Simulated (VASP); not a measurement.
Crystal: NbTe8Mo3.

```xyz
12
Lattice="3.7346 0.0000 0.0000 -1.8673 3.2343 0.0000 0.0000 0.0000 28.7020" Properties=species:S:1:pos:R:3 pbc="T T T"
Nb    0.0000    0.0000    0.0000
Te    1.8673    1.0781    5.3503
Te    1.8673    1.0781   12.5258
Te    1.8673    1.0781   19.7013
Te    1.8673    1.0781   26.8768
Te    0.0000    2.1562    1.8252
Te    0.0000    2.1562    9.0007
Te    0.0000    2.1562   16.1762
Te    0.0000    2.1562   23.3517
Mo    0.0000    0.0000    7.1755
Mo    0.0000    0.0000   14.3510
Mo    0.0000    0.0000   21.5265
```

* Program: VASP 6.6.1
* Task: relaxation of cell and atoms
* Functional: PBE
* Potentials or basis: VASP PAW PBE potentials, release 64 (Nb_sv, Te, Mo_sv)
* Cutoff: 600 eV
* k mesh: 6 × 6 × 1
* Occupations: gaussian, width 0.1 eV
* Spin: no spin polarisation

At the start: pressure -4.9 GPa; volume 28.89 Å³/atom.

Task: How do energy, volume and symmetry change on relaxing?

Result: Over 18 steps the energy falls by 52.1 meV/atom and the volume is 27.86 Å³/atom (-3.6 %); space group P-3m1 (No. 164, to 0.1 Å) before and after.

The path:
| step | energy change (eV) | largest force (eV/Å) | pressure (GPa) | volume (Å³) |
| --- | --- | --- | --- | --- |
| 1 | 0.0000 | 0.6932 | -4.93 | 346.69 |
| 2 | 0.0648 | 1.5806 | 7.35 | 303.93 |
| 3 | -0.4107 | 0.6720 | 0.14 | 324.94 |
| 4 | -0.5350 | 0.2759 | 0.10 | 322.02 |
| 5 | -0.5741 | 0.2160 | 0.09 | 318.55 |
| 6 | -0.5762 | 0.1179 | 0.09 | 319.24 |
| 7 | -0.5762 | 0.1349 | 0.09 | 319.12 |
| 8 | -0.5808 | 0.1204 | 0.09 | 319.71 |
| 9 | -0.5922 | 0.1168 | 0.11 | 321.46 |
| 10 | -0.6034 | 0.2186 | 0.21 | 324.93 |
| 11 | -0.6074 | 0.1656 | 0.14 | 325.85 |
| 12 | -0.6156 | 0.1324 | -0.05 | 328.61 |
| 13 | -0.6152 | 0.3090 | -0.37 | 334.16 |
| 14 | -0.6182 | 0.1543 | -0.21 | 331.23 |
| 15 | -0.6216 | 0.1528 | 0.08 | 331.93 |
| 16 | -0.6218 | 0.1553 | 0.17 | 332.14 |
| 17 | -0.6246 | 0.0466 | 0.06 | 333.51 |
| 18 | -0.6251 | 0.0239 | 0.00 | 334.35 |

Final structure:
```
CELL_PARAMETERS angstrom
3.55232 0.00000 0.00000
-1.77616 3.07640 0.00000
0.00000 0.00000 30.59472
ATOMIC_POSITIONS crystal
Nb 0.00000 0.00000 0.00000
Te 0.66667 0.33333 0.18963
Te 0.66667 0.33333 0.43984
Te 0.66667 0.33333 0.68991
Te 0.66667 0.33333 0.93780
Te 0.33333 0.66667 0.06220
Te 0.33333 0.66667 0.31009
Te 0.33333 0.66667 0.56016
Te 0.33333 0.66667 0.81037
Mo 0.00000 0.00000 0.24985
Mo 0.00000 0.00000 0.50000
Mo 0.00000 0.00000 0.75015
```

Caveat: this functional lacks dispersion, which binds layers or chains, so the pressure and a relaxed spacing across them are unreliable; an odd number of electrons without spin polarisation forces a metal; a magnetic or distorted state may lie lower.

Cost: the PBE cell relaxation behind this (12 atoms in its input) took 71 min on one MPI rank of AMD EPYC 7R13 (Zen 3). Command: `mpirun -np 1 vasp_std > vasp.out`. The host was shared, so the time is rough.
